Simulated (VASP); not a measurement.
# ZrN (Fm-3m) in VASP: a series of runs

Runs on ZrN. Level: PBE. Tasks: single point.

All numbers are computed with VASP 6.6.1; they aren't measurements. Logs are shortened: lines on timing, memory, paths and dates and some standing lists are left out, and cuts for length are marked.

### 1 The cell of the first run

Symmetry: Fm-3m, No. 225, cubic system. Conventional cell: a = 4.685 Å, b = 4.685 Å, c = 4.685 Å, α = 90.00°, β = 90.00°, γ = 90.00°. Within 3.1 Å of Zr (site symmetry m-3m) lie 6 N at 2.34 Å. N (site symmetry m-3m) has 6 Zr at 2.34 Å within 3.1 Å.

### 2 Single point, PBE, collinear spin (12.86 Å³/atom)

Input file INCAR:

```
SYSTEM = ZrN
ALGO = Normal
EDIFF = 1E-6
ENCUT = 600
GGA = PE
GGA_COMPAT = .False.
ISIF = 2
ISMEAR = 0
ISPIN = 2
LASPH = .True.
LCHARG = .False.
LMAXMIX = 4
LORBIT = 11
LREAL = .False.
LWAVE = .False.
MAGMOM = 1 0
NBANDS = 20
NELM = 200
NUPDOWN = 1.0
PREC = Accurate
SIGMA = 0.15
```

Input file KPOINTS:

```
k-points
0
Gamma
  18 18 18
  0 0 0
```

Input file POSCAR:

```
ZrN
1.0
    0.0000000000      2.3425598402      2.3425598402
    2.3425598402      0.0000000000      2.3425598402
    2.3425598402      2.3425598402      0.0000000000
Zr N
1 1
Direct
    0.0000000000      0.0000000000      0.0000000000
    0.5000000000      0.5000000000      0.5000000000
```

Potentials or basis: VASP PAW PBE potentials, release 64 (Zr_sv, N).

On the command line:

```sh
$ cat potpaw_PBE.64/Zr_sv/POTCAR potpaw_PBE.64/N/POTCAR > POTCAR
$ mpirun -np 1 vasp_std > vasp.out
```

OUTCAR:

```text
SYSTEM = ZrN
   EDIFF = 1E-6
   ENCUT = 600
   GGA = PE
   ISIF = 2
   ISMEAR = 0
   ISPIN = 2
   LASPH = .True.
   LORBIT = 11
   LREAL = .False.
   NELM = 200
   NUPDOWN = 1.0
   PREC = Accurate

 ion  position               nearest neighbor table
   1  0.000  0.000  0.000-   2 2.34   2 2.34   2 2.34   2 2.34   2 2.34   2 2.34
   2  0.500  0.500  0.500-   1 2.34   1 2.34   1 2.34   1 2.34   1 2.34   1 2.34

  LATTYP: Found a face centered cubic cell.
 ALAT       =     4.6851196804

  Lattice vectors:

 A1 = (   0.0000000000,   2.3425598402,   2.3425598402)
 A2 = (   2.3425598402,   0.0000000000,   2.3425598402)
 A3 = (   2.3425598402,   2.3425598402,   0.0000000000)

Analysis of symmetry for initial positions (statically):
=====================================================================
 Subroutine PRICEL returns:
 Original cell was already a primitive cell.

 Routine SETGRP: Setting up the symmetry group for a
 face centered cubic supercell.

 Subroutine GETGRP returns: Found 48 space group operations
 (whereof 48 operations were pure point group operations)
 out of a pool of 48 trial point group operations.

The static configuration has the point symmetry O_h .

Analysis of symmetry for dynamics (positions and initial velocities):
=====================================================================
 Subroutine PRICEL returns:
 Original cell was already a primitive cell.

 Routine SETGRP: Setting up the symmetry group for a
 face centered cubic supercell.

 Subroutine GETGRP returns: Found 48 space group operations
 (whereof 48 operations were pure point group operations)
 out of a pool of 48 trial point group operations.

The dynamic configuration has the point symmetry O_h .

Analysis of structural, dynamic, and magnetic symmetry:
=====================================================================
 Subroutine PRICEL returns:
 Original cell was already a primitive cell.

 Routine SETGRP: Setting up the symmetry group for a
 face centered cubic supercell.

 Subroutine GETGRP returns: Found 48 space group operations
 (whereof 48 operations were pure point group operations)
 out of a pool of 48 trial point group operations.

The overall configuration has the point symmetry O_h .

 Subroutine INISYM returns: Found 48 space group operations
 (whereof 48 operations are pure point group operations),
 and found     1 'primitive' translations

----------------------------------------------------------------------------------------

                                     Primitive cell

  volume of cell :      25.7100

  direct lattice vectors                    reciprocal lattice vectors
     0.000000000  2.342559840  2.342559840    -0.213441719  0.213441719  0.213441719
     2.342559840  0.000000000  2.342559840     0.213441719 -0.213441719  0.213441719
     2.342559840  2.342559840  0.000000000     0.213441719  0.213441719 -0.213441719

  length of vectors
     3.312879897  3.312879897  3.312879897     0.369691902  0.369691902  0.369691902

  position of ions in fractional coordinates (direct lattice)
     0.000000000  0.000000000  0.000000000
     0.500000000  0.500000000  0.500000000

  ion indices of the primitive-cell ions
   primitive index   ion index
                 1           1
                 2           2

----------------------------------------------------------------------------------------

 KPOINTS: k-points

Automatic generation of k-mesh.
 Grid dimensions read from file:
 generate k-points for:   18   18   18

 Generating k-lattice:

  Cartesian coordinates                     Fractional coordinates (reciprocal lattice)
    -0.011857873  0.011857873  0.011857873     0.055555556  0.000000000  0.000000000
     0.011857873 -0.011857873  0.011857873     0.000000000  0.055555556  0.000000000
     0.011857873  0.011857873 -0.011857873     0.000000000  0.000000000  0.055555556

  Length of vectors
     0.020538439  0.020538439  0.020538439

  Shift w.r.t. Gamma in fractional coordinates (k-lattice)
     0.000000000  0.000000000  0.000000000

 Subroutine IBZKPT returns following result:
 ===========================================

 Found    195 irreducible k-points:

 Following reciprocal coordinates:
            Coordinates               Weight
  0.000000  0.000000  0.000000      1.000000
  0.055556  0.000000  0.000000      8.000000
  0.111111  0.000000  0.000000      8.000000
  0.166667  0.000000  0.000000      8.000000
  0.222222  0.000000  0.000000      8.000000
  0.277778  0.000000  0.000000      8.000000
[... 16 lines left out ...]
 -0.277778  0.055556  0.000000     24.000000
 -0.222222  0.055556  0.000000     24.000000
 [... further k-points ...]
   k-points           NKPTS =    195   k-points in BZ     NKDIM =    195   number of bands    NBANDS=     20
   number of dos      NEDOS =    301   number of ions     NIONS =      2
   total plane-waves  NPLWV =  21952
   dimension x,y,z NGX =    28 NGY =   28 NGZ =   28
   dimension x,y,z NGXF=    56 NGYF=   56 NGZF=   56
   ions per type =               1   1
   NGX,Y,Z   is equivalent  to a cutoff of  14.05, 14.05, 14.05 a.u.
   NGXF,Y,Z  is equivalent  to a cutoff of  28.10, 28.10, 28.10 a.u.
 SYSTEM =  ZrN
   PREC   = accura    normal or accurate (medium, high low for compatibility)
   ISTART =      0    job   : 0-new  1-cont  2-samecut
   ICHARG =      2    charge: 1-file 2-atom 10-const
   ISPIN  =      2    spin polarized calculation?
   LNONCOLLINEAR =      F non collinear calculations
   LSORBIT =      F    spin-orbit coupling
   LASPH  =      T    aspherical Exc in radial PAW
   ENCUT  =  600.0 eV  44.10 Ry    6.64 a.u.   6.62  6.62  6.62*2*pi/ulx,y,z
   NELM   =    200;   NELMIN=  2; NELMDL= -5     # of ELM steps
   EDIFF  = 0.1E-05   stopping-criterion for ELM
   LREAL  =      F    real-space projection
   EDIFFG = 0.1E-04   stopping-criterion for IOM
   NSW    =      0    number of steps for IOM
   IBRION =     -1    ionic relax: 0-MD 1-quasi-New 2-CG
   NFREE  =      0    steps in history (QN), initial steepest desc. (CG)
   ISIF   =      2    stress and relaxation
   ISYM   =      2    0-nonsym 1-usesym 2-fastsym
   POTIM  = 0.5000    time-step for ionic-motion
   TEBEG  =    0.0;   TEEND  =   0.0 temperature during run
   PSTRESS=    0.0 pullay stress
   NELECT =      17.0000    total number of electrons
   NUPDOWN=       1.0000    fix difference up-down
   EMIN   =  10.00;   EMAX   =-10.00  energy-range for DOS
   EFERMI =   0.00;   METHOD = LEGACY
   ISMEAR =     0;   SIGMA  =   0.15  broadening in eV -4-tet -1-fermi 0-gaus
   EFERMI_NEDOS =   21; number of points for ismear=-14 and -15
   IALGO  =     38    algorithm
   IMIX   =      4    mixing-type and parameters
     AMIX     =   0.40;   BMIX     =  1.00
     AMIX_MAG =   1.60;   BMIX_MAG =  1.00
  volume/ion in A,a.u.               =      12.86        86.75
  Fermi-wavevector in a.u.,A,eV,Ry     =   1.426233  2.695189 27.676158  2.034140
  Thomas-Fermi vector in A             =   2.546532
   LORBIT       =     11    0 simple, 1 ext, 2 COOP (PROOUT), +10 PAW based schemes
   GGA     = PE    functional components
   LHFCALC =     F    Hartree Fock is set to
   AEXX    =    0.0000 exact exchange contribution
   IVDW    =     0    specifies the selected vdW correction
   LEPSILON=     F    determine dielectric tensor
   LRPA    =     F    only Hartree local field effects (RPA)
 spin polarized calculation
 Gauss-broadening in eV      SIGMA  =   0.15
  energy-cutoff  :      600.00
  volume of cell :       25.71
 maximum number of plane-waves:       881
   NGX = 13   NGY = 13   NGZ = 13

 number of electron      16.9999999 magnetization       1.0000000

 Free energy of the ion-electron system (eV)
  ---------------------------------------------------
  ext. energy  EPLUGINS =         0.00000000
  ---------------------------------------------------
  free energy    TOTEN  =       -19.69608110 eV

  energy without entropy =      -19.69010602  energy(sigma->0) =      -19.69309356

 E-fermi :   8.6234     XC(G=0): -12.1296

 val. band max:       12.0497610266   @ k =   0.2222   0.1111   0.0000
 cond. band min:       8.6588748642   @ k =   0.3889   0.3889   0.0000
 fundamental gap:     -3.3908861625
 Fermi energy:        12.0538724481

 spin component 1

 k-point     1 :       0.0000    0.0000    0.0000
  band No.  band energies     occupation
      1     -38.6980      1.00000
      2     -16.4177      1.00000
      3     -16.4177      1.00000
      4     -16.4177      1.00000
      5      -4.9557      1.00000
      6       8.5041      1.00000
[... 12 lines left out ...]
     19      34.4665      0.00000
     20      34.4665      0.00000

 k-point     2 :       0.0556    0.0000    0.0000
  band No.  band energies     occupation
      1     -38.6948      1.00000
      2     -16.4485      1.00000
      3     -16.4202      1.00000
      4     -16.4202      1.00000
      5      -4.9006      1.00000
      6       8.2088      1.00000
[... 12 lines left out ...]
     19      34.6037      0.00000
     20      34.6043      0.00000

 k-point     3 :       0.1111    0.0000    0.0000
  band No.  band energies     occupation
      1     -38.6856      1.00000
      2     -16.5361      1.00000
      3     -16.4273      1.00000
      4     -16.4273      1.00000
      5      -4.7417      1.00000
      6       7.5341      1.00000
[... 12 lines left out ...]
     19      34.8797      0.00000
     20      34.8799      0.00000

 k-point     4 :       0.1667    0.0000    0.0000
  band No.  band energies     occupation
      1     -38.6714      1.00000
      2     -16.6671      1.00000
      3     -16.4382      1.00000
      4     -16.4382      1.00000
      5      -4.4967      1.00000
      6       6.7315      1.00000
[... 429 lines left out ...]
 k-point    23 :      -0.2778    0.0556    0.0000
  band No.  band energies     occupation
      1     -38.6273      1.00000
      2     -17.0323      1.00000
      3     -16.5017      1.00000
      4     -16.4594      1.00000
      5      -3.7442      1.00000
      6       4.9257      1.00000
[... 12 lines left out ...]
     19      32.9344      0.00000
     20      33.5308      0.00000

 k-point    24 :      -0.2222    0.0556    0.0000
  band No.  band energies     occupation
      1     -38.6456      1.00000
      2     -16.8790      1.00000
      3     -16.4870      1.00000
      4     -16.4447      1.00000
      5      -4.0637      1.00000
      6       5.5986      1.00000
[... 12 lines left out ...]
     19      33.2250      0.00000
     20      34.3549      0.00000

 [... further k-points ...]

 spin component 2

 k-point     1 :       0.0000    0.0000    0.0000
  band No.  band energies     occupation
      1     -38.3370      1.00000
      2     -15.9933      1.00000
      3     -15.9933      1.00000
      4     -15.9933      1.00000
      5      -4.6854      1.00000
      6       8.6982      0.24006
[... 12 lines left out ...]
     19      35.2587      0.00000
     20      35.2587      0.00000

 k-point     2 :       0.0556    0.0000    0.0000
  band No.  band energies     occupation
      1     -38.3339      1.00000
      2     -16.0235      1.00000
      3     -15.9956      1.00000
      4     -15.9956      1.00000
      5      -4.6319      1.00000
      6       8.4517      0.94724
[... 12 lines left out ...]
     19      35.3698      0.00000
     20      35.3703      0.00000

 k-point     3 :       0.1111    0.0000    0.0000
  band No.  band energies     occupation
      1     -38.3249      1.00000
      2     -16.1093      1.00000
      3     -16.0023      1.00000
      4     -16.0023      1.00000
      5      -4.4775      1.00000
      6       7.8532      1.00000
[... 12 lines left out ...]
     19      35.6019      0.00000
     20      35.6020      0.00000

 k-point     4 :       0.1667    0.0000    0.0000
  band No.  band energies     occupation
      1     -38.3112      1.00000
      2     -16.2377      1.00000
      3     -16.0124      1.00000
      4     -16.0124      1.00000
      5      -4.2398      1.00000
      6       7.1093      1.00000
[... 429 lines left out ...]
 k-point    23 :      -0.2778    0.0556    0.0000
  band No.  band energies     occupation
      1     -38.2684      1.00000
      2     -16.5956      1.00000
      3     -16.0732      1.00000
      4     -16.0315      1.00000
      5      -3.5126      1.00000
      6       5.3755      1.00000
[... 12 lines left out ...]
     19      33.2930      0.00000
     20      33.9706      0.00000

 k-point    24 :      -0.2222    0.0556    0.0000
  band No.  band energies     occupation
      1     -38.2862      1.00000
      2     -16.4453      1.00000
      3     -16.0596      1.00000
      4     -16.0177      1.00000
      5      -3.8209      1.00000
      6       6.0133      1.00000
[... 12 lines left out ...]
     19      33.6587      0.00000
     20      34.7758      0.00000

 [... further k-points ...]

------------------------ aborting loop because EDIFF is reached ----------------------------------------

  FORCE on cell =-STRESS in cart. coord.  units (eV):
  Direction    XX          YY          ZZ          XY          YZ          ZX
  --------------------------------------------------------------------------------------
  -------------------------------------------------------------------------------------
  Total       -1.0946856     -1.0946856     -1.0946856     -0.0000000     -0.0000000     -0.0000000
  in kB      -68.2178340    -68.2178340    -68.2178340     -0.0000000     -0.0000000     -0.0000000
  external PRESSURE =     -68.2178340 kB  Pullay stress =       0.0000000 kB

 VOLUME and BASIS-vectors are now :
 -----------------------------------------------------------------------------
  energy-cutoff  :      600.00
  volume of cell :       25.71
      direct lattice vectors                 reciprocal lattice vectors
     0.000000000  2.342559840  2.342559840    -0.213441719  0.213441719  0.213441719
     2.342559840  0.000000000  2.342559840     0.213441719 -0.213441719  0.213441719
     2.342559840  2.342559840  0.000000000     0.213441719  0.213441719 -0.213441719

 POSITION                                       TOTAL-FORCE (eV/Angst)
 -----------------------------------------------------------------------------------
      0.00000      0.00000      0.00000        -0.000000     -0.000000     -0.000000
      2.34256      2.34256      2.34256         0.000000      0.000000      0.000000
 -----------------------------------------------------------------------------------
    total drift:                                0.000000      0.000000      0.000000

  FREE ENERGIE OF THE ION-ELECTRON SYSTEM (eV)
  ---------------------------------------------------
  free  energy   TOTEN  =       -19.6960810987 eV

  energy  without entropy=      -19.6901060241  energy(sigma->0) =      -19.69309356

 total charge

# of ion       s       p       d       tot
------------------------------------------
    1        2.150   6.014   1.612   9.776
    2        1.237   2.430   0.000   3.666
--------------------------------------------------
tot          3.387   8.443   1.612  13.443

 magnetization (x)

# of ion       s       p       d       tot
------------------------------------------
    1        0.007   0.004   0.563   0.575
    2        0.002   0.081   0.000   0.083
--------------------------------------------------
tot          0.009   0.085   0.563   0.657
```

Wall time 4.5 min (1 thread of Oxide Virtual Turin-like, shared host); peak memory 0.28 GiB.

What came out:

```yaml
Free_energy: -19.6961 eV
Pressure: -6.8 GPa
Net_moment: 1.00 μB per cell
Site_moments: Zr +0.57; N +0.08 μB
Valence_electrons_inside_the_program's_atomic_spheres: Zr 9.78; N 3.67
```

Caveat: the cell stands under tension; the total moment is fixed, so each spin has its own Fermi level and the state may be an excited one.

[end of part 1 of 2]
